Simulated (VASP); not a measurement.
# Zr2ScF3 (P31m) in VASP: further runs

Runs on Zr2ScF3. Level: PBE. Tasks: single point, relaxation of cell and atoms.

Program: VASP 6.6.1. These are calculated values, not measurements. Logs are shortened: lines on timing, memory, paths and dates and some standing lists are left out, and cuts for length are marked.

## 1. The cell of the first run

It takes space group P31m (No. 157, trigonal). Conventional cell: a = 5.581 Å, b = 5.581 Å, c = 8.060 Å, α = 90.00°, β = 90.00°, γ = 120.00°. Within 3.1 Å of Zr (site symmetry 3m) lie 3 F at 2.38 Å and 3 Zr at 3.03 Å. Within 3.4 Å of Zr (site symmetry m) lie 3 F at 2.28 to 2.30 Å and 7 Zr at 3.03 to 3.32 Å and 2 Sc at 3.17 Å. Sc (site symmetry 3) has 3 F at 2.18 Å within 2.9 Å. Within 2.9 Å of F (site symmetry m) lie 2 Sc at 2.18 Å and 1 Zr at 2.38 Å. F (site symmetry m) has 3 Zr at 2.28 to 2.30 Å and 2 F at 3.09 Å within 3.1 Å.

## 2. Single point, PBE

Input file INCAR:

```
ALGO = Normal ; EDIFF = 1E-7
ENCUT = 520 ; GGA = PE
ISIF = 2 ; ISMEAR = 0
LASPH = True ; LCHARG = False
LREAL = False ; LWAVE = False
NBANDS = 68 ; NELM = 80
PREC = Accurate ; SIGMA = 0.01
```

Input file KPOINTS:

```
k-points
0
Gamma
  6 6 6
```

Input file POSCAR:

```
Zr2ScF3
1.0
    5.5807759935      0.0000000000      0.0000000000
   -2.7903879968      4.8330937832      0.0000000000
    0.0000000000      0.0000000000      8.0597445753
Zr Sc F
4 2 6
Direct
    0.0000000000      0.0000000000      0.1978781098
    0.3437663642      0.0000000000      0.4885198336
    0.0000000000      0.3437663642      0.4885198336
    0.6562336358      0.6562336358      0.4885198336
    0.6666666667      0.3333333333      0.1672177194
    0.3333333333      0.6666666667      0.1672177194
    0.0000000000      0.3409644874      0.0212830453
    0.3409644874      0.0000000000      0.0212830453
    0.6590355126      0.6590355126      0.0212830453
    0.0000000000      0.6807484404      0.6527592716
    0.6807484404      0.0000000000      0.6527592716
    0.3192515596      0.3192515596      0.6527592716
```

Potentials or basis: VASP PAW PBE potentials, release 64 (Zr_sv, Sc_sv, F).

Started as:

```
> cat potpaw_PBE.64/Zr_sv/POTCAR potpaw_PBE.64/Sc_sv/POTCAR potpaw_PBE.64/F/POTCAR > POTCAR
> mpirun -np 1 vasp_std > vasp.out
```

OUTCAR:

```text
EDIFF = 1E-7
   ENCUT = 520
   GGA = PE
   ISIF = 2
   ISMEAR = 0
   LASPH = True
   LREAL = False
   NELM = 80
   PREC = Accurate

 ion  position               nearest neighbor table
   1  0.000  0.000  0.198-   9 2.38   8 2.38   7 2.38   4 3.03   2 3.03   3 3.03   6 3.23   5 3.23
                             5 3.23   6 3.23   5 3.23   6 3.23
   2  0.344  0.000  0.489-  10 2.28  12 2.28  11 2.30   1 3.03   6 3.17   5 3.17   3 3.17   3 3.17
                             4 3.17   4 3.17   4 3.32   3 3.32
   3  0.000  0.344  0.489-  11 2.28  12 2.28  10 2.30   1 3.03   5 3.17   6 3.17   2 3.17   4 3.17
                             2 3.17   4 3.17   4 3.32   2 3.32
   4  0.656  0.656  0.489-  10 2.28  11 2.28  12 2.30   1 3.03   6 3.17   5 3.17   3 3.17   2 3.17
                             3 3.17   2 3.17   2 3.32   3 3.32
   5  0.667  0.333  0.167-   7 2.18   8 2.18   9 2.18   3 3.17   2 3.17   4 3.17   6 3.22   6 3.22
                             6 3.22   1 3.23   1 3.23   1 3.23
   6  0.333  0.667  0.167-   8 2.18   7 2.18   9 2.18   2 3.17   3 3.17   4 3.17   5 3.22   5 3.22
                             5 3.22   1 3.23   1 3.23   1 3.23
   7  0.000  0.341  0.021-   5 2.18   6 2.18   1 2.38
   8  0.341  0.000  0.021-   6 2.18   5 2.18   1 2.38
   9  0.659  0.659  0.021-   6 2.18   5 2.18   1 2.38
  10  0.000  0.681  0.653-   2 2.28   4 2.28   3 2.30
  11  0.681  0.000  0.653-   3 2.28   4 2.28   2 2.30
  12  0.319  0.319  0.653-   3 2.28   2 2.28   4 2.30

  LATTYP: Found a hexagonal cell.
 ALAT       =     5.5807759935
 C/A-ratio  =     1.4441978292

  Lattice vectors:

 A1 = (   5.5807759935,   0.0000000000,   0.0000000000)
 A2 = (  -2.7903879968,   4.8330937832,   0.0000000000)
 A3 = (   0.0000000000,   0.0000000000,   8.0597445753)

Analysis of symmetry for initial positions (statically):
=====================================================================
 Subroutine PRICEL returns:
 Original cell was already a primitive cell.

 Routine SETGRP: Setting up the symmetry group for a
 hexagonal supercell.

 Subroutine GETGRP returns: Found  6 space group operations
 (whereof  6 operations were pure point group operations)
 out of a pool of 24 trial point group operations.

The static configuration has the point symmetry C_3v.

Analysis of symmetry for dynamics (positions and initial velocities):
=====================================================================
 Subroutine PRICEL returns:
 Original cell was already a primitive cell.

 Routine SETGRP: Setting up the symmetry group for a
 hexagonal supercell.

 Subroutine GETGRP returns: Found  6 space group operations
 (whereof  6 operations were pure point group operations)
 out of a pool of 24 trial point group operations.

The dynamic configuration has the point symmetry C_3v.

 Subroutine INISYM returns: Found  6 space group operations
 (whereof  6 operations are pure point group operations),
 and found     1 'primitive' translations

----------------------------------------------------------------------------------------

                                     Primitive cell

  volume of cell :     217.3908

  direct lattice vectors                    reciprocal lattice vectors
     5.580775993  0.000000000  0.000000000     0.179186551  0.103453403  0.000000000
    -2.790387997  4.833093783  0.000000000     0.000000000  0.206906806  0.000000000
     0.000000000  0.000000000  8.059744575     0.000000000  0.000000000  0.124073411

  length of vectors
     5.580775993  5.580775994  8.059744575     0.206906806  0.206906806  0.124073411

  position of ions in fractional coordinates (direct lattice)
     0.000000000  0.000000000  0.197878110
     0.343766364  0.000000000  0.488519834
     1.000000000  0.343766364  0.488519834
     0.656233636  0.656233636  0.488519834
     0.666666667  0.333333333  0.167217719
     0.333333333  0.666666667  0.167217719
     1.000000000  0.340964487  0.021283045
     0.340964487  0.000000000  0.021283045
     0.659035513  0.659035513  0.021283045
     1.000000000  0.680748440  0.652759272
     0.680748440  0.000000000  0.652759272
     0.319251560  0.319251560  0.652759272

  ion indices of the primitive-cell ions
   primitive index   ion index
                 1           1
                 2           2
                 3           3
                 4           4
                 5           5
                 6           6
                 7           7
                 8           8
                 9           9
                10          10
                11          11
                12          12

----------------------------------------------------------------------------------------

 KPOINTS: k-points

Automatic generation of k-mesh.
 Grid dimensions read from file:
 generate k-points for:    6    6    6

 Generating k-lattice:

  Cartesian coordinates                     Fractional coordinates (reciprocal lattice)
     0.029864425  0.017242234  0.000000000     0.166666667  0.000000000  0.000000000
     0.000000000  0.034484468  0.000000000     0.000000000  0.166666667  0.000000000
     0.000000000  0.000000000  0.020678902     0.000000000  0.000000000  0.166666667

  Length of vectors
     0.034484468  0.034484468  0.020678902

  Shift w.r.t. Gamma in fractional coordinates (k-lattice)
     0.000000000  0.000000000  0.000000000

 Subroutine IBZKPT returns following result:
 ===========================================

 Found     34 irreducible k-points:

 Following reciprocal coordinates:
            Coordinates               Weight
  0.000000  0.000000  0.000000      1.000000
  0.166667 -0.000000  0.000000      6.000000
  0.333333 -0.000000  0.000000      6.000000
  0.500000 -0.000000  0.000000      3.000000
  0.166667  0.166667  0.000000      6.000000
  0.333333  0.166667  0.000000     12.000000
[... 16 lines left out ...]
 -0.166667  0.333333  0.333333      6.000000
  0.333333  0.166667  0.333333     12.000000
 [... further k-points ...]
   k-points           NKPTS =     34   k-points in BZ     NKDIM =     34   number of bands    NBANDS=     68
   number of dos      NEDOS =    301   number of ions     NIONS =     12
   total plane-waves  NPLWV = 105840
   dimension x,y,z NGX =    42 NGY =   42 NGZ =   60
   dimension x,y,z NGXF=    84 NGYF=   84 NGZF=  120
   ions per type =               4   2   6
   NGX,Y,Z   is equivalent  to a cutoff of  12.51, 12.51, 12.38 a.u.
   NGXF,Y,Z  is equivalent  to a cutoff of  25.02, 25.02, 24.75 a.u.
 SYSTEM =  unknown system
   PREC   = accura    normal or accurate (medium, high low for compatibility)
   ISTART =      0    job   : 0-new  1-cont  2-samecut
   ICHARG =      2    charge: 1-file 2-atom 10-const
   ISPIN  =      1    spin polarized calculation?
   LNONCOLLINEAR =      F non collinear calculations
   LSORBIT =      F    spin-orbit coupling
   LASPH  =      T    aspherical Exc in radial PAW
   ENCUT  =  520.0 eV  38.22 Ry    6.18 a.u.  10.38 10.38 14.99*2*pi/ulx,y,z
   NELM   =     80;   NELMIN=  2; NELMDL= -5     # of ELM steps
   EDIFF  = 0.1E-06   stopping-criterion for ELM
   LREAL  =      F    real-space projection
   EDIFFG = 0.1E-05   stopping-criterion for IOM
   NSW    =      0    number of steps for IOM
   IBRION =     -1    ionic relax: 0-MD 1-quasi-New 2-CG
   NFREE  =      0    steps in history (QN), initial steepest desc. (CG)
   ISIF   =      2    stress and relaxation
   ISYM   =      2    0-nonsym 1-usesym 2-fastsym
   POTIM  = 0.5000    time-step for ionic-motion
   TEBEG  =    0.0;   TEEND  =   0.0 temperature during run
   PSTRESS=    0.0 pullay stress
   NELECT =     112.0000    total number of electrons
   NUPDOWN=      -1.0000    fix difference up-down
   EMIN   =  10.00;   EMAX   =-10.00  energy-range for DOS
   EFERMI =   0.00;   METHOD = LEGACY
   ISMEAR =     0;   SIGMA  =   0.01  broadening in eV -4-tet -1-fermi 0-gaus
   EFERMI_NEDOS =   21; number of points for ismear=-14 and -15
   IALGO  =     38    algorithm
   IMIX   =      4    mixing-type and parameters
     AMIX     =   0.40;   BMIX     =  1.00
     AMIX_MAG =   1.60;   BMIX_MAG =  1.00
  volume/ion in A,a.u.               =      18.12       122.25
  Fermi-wavevector in a.u.,A,eV,Ry     =   1.312403  2.480082 23.434689  1.722401
  Thomas-Fermi vector in A             =   2.442797
   LORBIT       =      0    0 simple, 1 ext, 2 COOP (PROOUT), +10 PAW based schemes
   GGA     = PE    functional components
   LHFCALC =     F    Hartree Fock is set to
   AEXX    =    0.0000 exact exchange contribution
   IVDW    =     0    specifies the selected vdW correction
   LEPSILON=     F    determine dielectric tensor
   LRPA    =     F    only Hartree local field effects (RPA)
 non-spin polarized calculation
 Gauss-broadening in eV      SIGMA  =   0.01
  energy-cutoff  :      520.00
  volume of cell :      217.39
 maximum number of plane-waves:      5903
 NGX is ok and might be reduce to    42

 number of electron     112.0000030 magnetization

 Free energy of the ion-electron system (eV)
  ---------------------------------------------------
  ext. energy  EPLUGINS =         0.00000000
  ---------------------------------------------------
  free energy    TOTEN  =       -85.14050142 eV

  energy without entropy =      -85.14050142  energy(sigma->0) =      -85.14050142

 E-fermi :   4.9174     XC(G=0):  -9.5789

 val. band max:        4.8243088392   @ k =   0.5000  -0.0000   0.5000
 cond. band min:       5.1005269186   @ k =  -0.3333  -0.3333   0.1667
 fundamental gap:      0.2762180795
 Fermi energy:         4.9174049407

 k-point     1 :       0.0000    0.0000    0.0000
  band No.  band energies     occupation
      1     -44.7695      2.00000
      2     -44.7273      2.00000
      3     -44.1007      2.00000
      4     -43.9906      2.00000
      5     -43.9906      2.00000
      6     -43.7011      2.00000
[... 60 lines left out ...]
     67       8.0085      0.00000
     68       8.2438      0.00000
[... 1631 lines left out ...]
     67       7.9243      0.00000
     68       8.0126      0.00000

 [... further k-points ...]

------------------------ aborting loop because EDIFF is reached ----------------------------------------

  FORCE on cell =-STRESS in cart. coord.  units (eV):
  Direction    XX          YY          ZZ          XY          YZ          ZX
  --------------------------------------------------------------------------------------
  -------------------------------------------------------------------------------------
  Total        0.1924639      0.1924639      0.0206765     -0.0000000      0.0000000      0.0000000
  in kB        1.4184658      1.4184658      0.1523864     -0.0000000      0.0000000      0.0000000
  external PRESSURE =       0.9964393 kB  Pullay stress =       0.0000000 kB

 VOLUME and BASIS-vectors are now :
 -----------------------------------------------------------------------------
  energy-cutoff  :      520.00
  volume of cell :      217.39
      direct lattice vectors                 reciprocal lattice vectors
     5.580775993  0.000000000  0.000000000     0.179186551  0.103453403  0.000000000
    -2.790387997  4.833093783  0.000000000     0.000000000  0.206906806  0.000000000
     0.000000000  0.000000000  8.059744575     0.000000000  0.000000000  0.124073411

 POSITION                                       TOTAL-FORCE (eV/Angst)
 -----------------------------------------------------------------------------------
      0.00000      0.00000      1.59485         0.000000      0.000000      0.006824
      1.91848      0.00000      3.93735         0.000901      0.000000     -0.019955
     -0.95924      1.66146      3.93735        -0.000451      0.000780     -0.019955
      1.83115      3.17164      3.93735        -0.000451     -0.000780     -0.019955
      2.79039      1.61103      1.34773         0.000000      0.000000      0.048188
     -0.00000      3.22206      1.34773         0.000000      0.000000      0.048188
     -0.95142      1.64791      0.17154         0.012131     -0.021012     -0.039541
      1.90285      0.00000      0.17154        -0.024263      0.000000     -0.039541
      1.83896      3.18518      0.17154         0.012131      0.021012     -0.039541
     -1.89955      3.29012      5.26107         0.001307     -0.002264      0.025095
      3.79910      0.00000      5.26107        -0.002614      0.000000      0.025095
      0.89084      1.54297      5.26107         0.001307      0.002264      0.025095
 -----------------------------------------------------------------------------------
    total drift:                                0.000002      0.000003     -0.000403

  FREE ENERGIE OF THE ION-ELECTRON SYSTEM (eV)
  ---------------------------------------------------
  free  energy   TOTEN  =       -85.1405014172 eV

  energy  without entropy=      -85.1405014172  energy(sigma->0) =      -85.14050142
```

It took 17 min on 1 thread of Intel Xeon 8481C, shared host; peak memory 0.57 GiB.

Results:

```yaml
Free_energy: -85.1405 eV
Pressure: 0.1 GPa
Largest_force: 0.048 eV/Å
Band_gap_on_the_k_mesh: 0.28 eV (least direct gap 0.45 eV)
```

Forces in eV/Å, atoms in the order of the input:
```
Zr   0.000  0.000  0.007
Zr   0.001  0.000 -0.020
Zr   0.000  0.001 -0.020
Zr   0.000 -0.001 -0.020
Sc   0.000  0.000  0.048
Sc   0.000  0.000  0.048
F    0.012 -0.021 -0.040
F   -0.024  0.000 -0.040
F    0.012  0.021 -0.040
F    0.001 -0.002  0.025
F   -0.003  0.000  0.025
F    0.001  0.002  0.025
```

Levels at points of the mesh, in eV from the valence-band top:
```tsv
k point	band 52	band 53	band 54	band 55	band 56	band 57	band 58	band 59	band 60	band 61
(0.00, 0.00, 0.00)	-0.81	-0.35	-0.24	-0.11	-0.11	1.44	1.44	1.56	1.56	1.56
(0.50, 0.00, 0.00)	-0.69	-0.48	-0.41	-0.33	-0.02	0.50	1.06	1.07	1.17	1.61
(0.00, 0.00, 0.50)	-0.92	-0.37	-0.24	-0.10	-0.10	1.44	1.44	1.56	1.57	1.57
(0.50, 0.00, 0.50)	-0.69	-0.46	-0.41	-0.32	0.00	0.51	1.04	1.06	1.15	1.54
```

A k mesh can miss the band edges.

[end of part 1 of 2]
